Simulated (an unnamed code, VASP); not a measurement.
## Two plane-wave programs on C19O

```
CELL_PARAMETERS angstrom
7.39800 0.00000 0.00000
-3.69900 6.40686 0.00000
0.00000 0.00000 13.00000
ATOMIC_POSITIONS crystal
C 0.99886 0.99875 0.06205
C 0.22370 0.11115 0.06202
C 0.00110 0.33379 0.06209
C 0.22147 0.44397 0.06209
C 0.00057 0.66488 0.06208
C 0.22200 0.77560 0.06207
C 0.33441 0.00047 0.06202
C 0.55477 0.11063 0.06206
C 0.33389 0.33150 0.06206
C 0.55530 0.44222 0.06208
C 0.33216 0.66539 0.06210
C 0.55706 0.77784 0.06210
C 0.66724 0.99820 0.06209
C 0.88865 0.10890 0.06207
C 0.66548 0.33203 0.06208
C 0.89038 0.44448 0.06209
C 0.66775 0.66711 0.06209
C 0.88813 0.77733 0.06205
C 0.07561 0.83194 0.34363
O 0.98198 0.68540 0.39138
```

Alike in both runs: functional PBE; k mesh 2 × 2 × 1; occupations gaussian, width 0.05 eV; no spin polarisation.

The unnamed code relaxed the structure, and its values are those at the end. VASP's run is a single point on that final structure, the one shown.

|  | VASP | unnamed code |
| --- | --- | --- |
| version | VASP 6.6.1 | unnamed code |
| potentials or method | VASP PAW PBE potentials, release 64 (C_h, O_h) | scalar-relativistic, plane waves, PAW |
| plane-wave cutoff (eV) | 1000 | 420 |
| valence electrons in the cell | 82 | 82 |

```tsv
	VASP	unnamed code	unnamed code less VASP
rms of the force components (eV/Å)	0.003	0.006	+0.0028
```

The k mesh is coarse, so the values compare programs but aren't converged.

Time and hardware:

|  | unnamed code | VASP |
| --- | --- | --- |
| wall time | 183 s | not given |
| run on | 1 thread | 1 core |
| processor | Arm Neoverse V1 | Intel Xeon Platinum 8375C (Ice Lake) |
| launch command | `dft run input.yaml --threads 1 --pin off --max-ram 3072MiB --backend cpu --events-out ev --progress --plain --runs-dir out` | `mpirun -np 1 vasp_std > vasp.out` |

Each time is that of a single run on a shared host, so it is rough. The unnamed code's time covers its whole relaxation, of 22 steps. The unnamed code was a development build. These times show the scale of the cost.
